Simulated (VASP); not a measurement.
Input of a VASP 6.6.1 run:

File INCAR:

```
ALGO = Normal
EDIFF = 1E-6
ENCUT = 600
GGA = PE
GGA_COMPAT = F
ISIF = 2
ISMEAR = 0
LASPH = T
LCHARG = F
LREAL = F
LWAVE = F
NBANDS = 86
NELM = 120
PREC = Accurate
SIGMA = 0.01
```

The input KPOINTS:

```
k-points
0
Gamma
  2 2 3
```

The input POSCAR:

```
GaN
1.0
    6.4372426900      0.0000000000      0.0000000000
   -3.2186213450      5.5748157000      0.0000000000
    0.0000000000      0.0000000000      5.2435339933
Ga N
8 8
Direct
    0.3333333333      0.1666666667      0.4991368700
    0.1666666667      0.3333333333      0.9991368700
    0.3333333333      0.6666666667      0.4991368700
    0.1666666667      0.8333333333      0.9991368700
    0.8333333333      0.1666666667      0.4991368700
    0.6666666667      0.3333333333      0.9991368700
    0.8333333333      0.6666666667      0.4991368700
    0.6666666667      0.8333333333      0.9991368700
    0.3333333333      0.1666666667      0.8758631300
    0.1666666667      0.3333333333      0.3758631300
    0.3333333333      0.6666666667      0.8758631300
    0.1666666667      0.8333333333      0.3758631300
    0.8333333333      0.1666666667      0.8758631300
    0.6666666667      0.3333333333      0.3758631300
    0.8333333333      0.6666666667      0.8758631300
    0.6666666667      0.8333333333      0.3758631300
```

Potentials or basis: VASP PAW PBE potentials, release 64 (Ga_d, N).

Launch:

```console
$ cat potpaw_PBE.64/Ga_d/POTCAR potpaw_PBE.64/N/POTCAR > POTCAR
$ mpirun -np 1 vasp_std > vasp.out
```

**Question.** What does it give for the pressure?

**Answer.** -0.2 GPa.

**Question.** Predict the band gap on the k mesh.

**Answer.** 1.70 eV.

Forces on the atoms (eV/Å):
```
Ga   0.000  0.000  0.003
Ga   0.000  0.000  0.003
Ga   0.000  0.000  0.003
Ga   0.000  0.000  0.003
Ga   0.000  0.000  0.003
Ga   0.000  0.000  0.003
Ga   0.000  0.000  0.003
Ga   0.000  0.000  0.003
N    0.000  0.000 -0.003
N    0.000  0.000 -0.003
N    0.000  0.000 -0.003
N    0.000  0.000 -0.003
N    0.000  0.000 -0.003
N    0.000  0.000 -0.003
N    0.000  0.000 -0.003
N    0.000  0.000 -0.003
```

Caveat: the k points lie up to 0.56 Å⁻¹ apart.

Timing: the PBE single point behind this (16 atoms in its input) took 3.1 min (wall time) on one MPI rank of Intel Xeon 8259CL. The host was shared, so the time is rough.
